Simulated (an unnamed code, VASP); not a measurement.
# Mg in VASP and in the unnamed code

```
Mg
1.0
    -1.83599    1.85069    1.69547
     1.83599   -1.82130    1.66334
     1.83599    1.82130   -1.66334
Mg
1
Cartesian
  0.0000 0.0000 0.0000
```

Change from the starting cell: strain +0.0175 x Voigt [0, 0, 0, 1, 0, 0], atoms carried along.

Alike in both runs: task single point; functional LDA; k mesh 20 × 20 × 20; occupations gaussian, width 0.15 eV; no spin polarisation.

```csv
,VASP,unnamed code
version,VASP 6.6.1,unnamed code
potentials or method,"VASP PAW LDA potentials, release 64 (Mg)","scalar-relativistic, plane waves, PAW"
plane-wave cutoff (eV),520,420
valence electrons in the cell,2,10
```

The unnamed code gave:

* gap on the k mesh at the Fermi level (eV): none
* pressure (GPa): -1.6
* traceless stress, the component that is largest in VASP (GPa): -0.59

Problem. Which values does VASP return?

Solution. gap on the k mesh at the Fermi level (eV): none; pressure (GPa): -1.9; traceless stress, the component that is largest in VASP (GPa): -0.59.

LDA's correlation is that of Perdew and Zunger in VASP and of Perdew and Wang (1992) in the unnamed code. A gap of «none» marks a metal or a gap that the smearing closes. VASP's potentials hold 2 valence electrons a cell and the unnamed code's 10, so a difference there can come from the potentials and not from the codes.
